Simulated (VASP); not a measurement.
Set up this calculation in VASP 6.6.1, as the native input.

```
Task                   : single point
Functional             : r2SCAN
Potentials or basis    : VASP PAW PBE potentials, release 64 (C, Si)
Cutoff                 : 580 eV
k mesh                 : 9 × 9 × 1
Occupations            : gaussian, width 0.02 eV
Spin                   : no spin polarisation
Dipole correction      : yes
Further INCAR settings : ALGO = Normal; EDIFF = 1e-06; NBANDS = 11
```

System: SiC, a slab with vacuum.

```xyz
2
Lattice="3.1230 0.0000 0.0000 -1.5615 2.7046 0.0000 0.0000 0.0000 28.0000" Properties=species:S:1:pos:R:3 pbc="T T T"
C     0.0000    1.8031   14.1430
Si    1.5615    0.9015   13.8570
```

These files were run (other wordings do the same):

POSCAR

```
SiC
1.0
    3.1230000000      0.0000000000      0.0000000000
   -1.5615000000      2.7045973360      0.0000000000
    0.0000000000      0.0000000000     28.0000000000
C Si
1 1
Direct
    0.3333333333      0.6666666667      0.5051071429
    0.6666666667      0.3333333333      0.4948928571
```

INCAR.step1

```
SYSTEM = SiC
PREC     = Accurate       ! precision mode
ENCUT    = 580            ! plane-wave cutoff, eV
ISMEAR   = 0              ! smearing method
SIGMA    = 0.02           ! smearing width, eV
LREAL    = .FALSE.        ! projectors in reciprocal space
LASPH    = .TRUE.         ! aspherical terms in the spheres
NELM     = 120            ! most SCF steps
LDIPOL   = .TRUE.       
IDIPOL   = 3            
DIPOL    = 0.5 0.5 0.500
NBANDS   = 11             ! bands
GGA      = PE             ! functional
ALGO     = Normal         ! electronic algorithm
EDIFF    = 1E-5           ! SCF threshold, eV
LWAVE    = .TRUE.         ! write WAVECAR
LCHARG   = .FALSE.        ! write CHGCAR
GGA_COMPAT= .FALSE.      
NELMDL   = -8
```

INCAR.step2

```
SYSTEM = SiC
PREC     = Accurate       ! precision mode
ENCUT    = 580            ! plane-wave cutoff, eV
EDIFF    = 1E-6           ! SCF threshold, eV
ISMEAR   = 0              ! smearing method
SIGMA    = 0.02           ! smearing width, eV
LREAL    = .FALSE.        ! projectors in reciprocal space
LASPH    = .TRUE.         ! aspherical terms in the spheres
NELM     = 120            ! most SCF steps
ALGO     = Normal         ! electronic algorithm
ISIF     = 2              ! what is computed and relaxed
LWAVE    = .FALSE.        ! write WAVECAR
LCHARG   = .FALSE.        ! write CHGCAR
LDIPOL   = .TRUE.       
IDIPOL   = 3            
DIPOL    = 0.5 0.5 0.500
METAGGA  = R2SCAN         ! meta-GGA
LMIXTAU  = .TRUE.       
NBANDS   = 11             ! bands
ISTART   = 1            
GGA_COMPAT= .FALSE.
```

KPOINTS

```
Automatic mesh
0
G
  9 9 1
  0 0 0
```

Potentials or basis: VASP PAW PBE potentials, release 64 (C, Si).

Run with:

```sh
$ cat potpaw_PBE.64/C/POTCAR potpaw_PBE.64/Si/POTCAR > POTCAR
$ cp INCAR.step1 INCAR
$ mpirun -np 1 vasp_std > vasp.out
$ cp INCAR.step2 INCAR
$ mpirun -np 1 vasp_std > vasp.out
```

Results of the run:

```json
{
  "Largest force": "1.814 eV/Å",
  "Band gap on the k mesh": "2.25 eV"
}
```

Caveat: the PAW data sets were made with another functional, which shifts forces and pressure a little.

It took 2.5 min on 1 thread of Intel(R) Xeon(R) 6975P-C (Granite Rapids), with other jobs on the host, peak memory 0.45 GiB.
